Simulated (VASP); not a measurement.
Input of a VASP 6.6.1 run:

The input INCAR:

```
  PREC = Accurate
  ENCUT = 520
  EDIFF = 1E-7
  ISMEAR = 0
  SIGMA = 0.05
  LREAL = False
  LASPH = True
  NELM = 100
  ALGO = Normal
  ISIF = 2
  LWAVE = False
  LCHARG = False
  GGA = PE
  NBANDS = 45
```

KPOINTS

```
Automatic mesh
0
Gamma
  6 6 6
```

POSCAR

```
LiNbO3
1.0
    2.4287000000      1.4022105988      4.3685666666
   -2.4287000000      1.4022105988      4.3685666666
    0.0000000000     -2.8044211975      4.3685666667
Li Nb O
2 2 6
Direct
    0.2500000000      0.2500000000      0.2500000000
    0.7500000000      0.7500000000      0.7500000000
    0.0000000000      0.0000000000      0.0000000000
    0.5000000000      0.5000000000      0.5000000000
    0.1303353734      0.3696646266      0.7500000000
    0.7500000000      0.1303353734      0.3696646266
    0.3696646266      0.7500000000      0.1303353734
    0.8696646266      0.6303353734      0.2500000000
    0.2500000000      0.8696646266      0.6303353734
    0.6303353734      0.2500000000      0.8696646266
```

Potentials or basis: VASP PAW PBE potentials, release 64 (Li_sv, Nb_sv, O).

Run with:

```bash
$ cat potpaw_PBE.64/Li_sv/POTCAR potpaw_PBE.64/Nb_sv/POTCAR potpaw_PBE.64/O/POTCAR > POTCAR
$ mpirun -np 1 vasp_std > vasp.out
```

What does it give for the largest force?

1.941 eV/Å.

What does it give for the band gap on the k mesh?

3.12 eV (least direct gap 3.17 eV).

Forces on the atoms (eV/Å):
```
Li   0.000  0.000  0.000
Li   0.000  0.000  0.000
Nb   0.000  0.000  0.000
Nb   0.000  0.000  0.000
O   -1.941  0.000  0.000
O    0.971 -1.681  0.000
O    0.971  1.681  0.000
O    1.941  0.000  0.000
O   -0.971  1.681  0.000
O   -0.971 -1.681  0.000
```

Caveat: forces of over 1 eV/Å act on the atoms, so gaps and moduli don't describe the material at rest. A k mesh can miss the band edges.

A run of the PBE single point behind this (10 atoms in its input) needed 2.7 min of wall time on one MPI rank of Intel Xeon Platinum 8488C (Sapphire Rapids). The host was shared with other jobs.
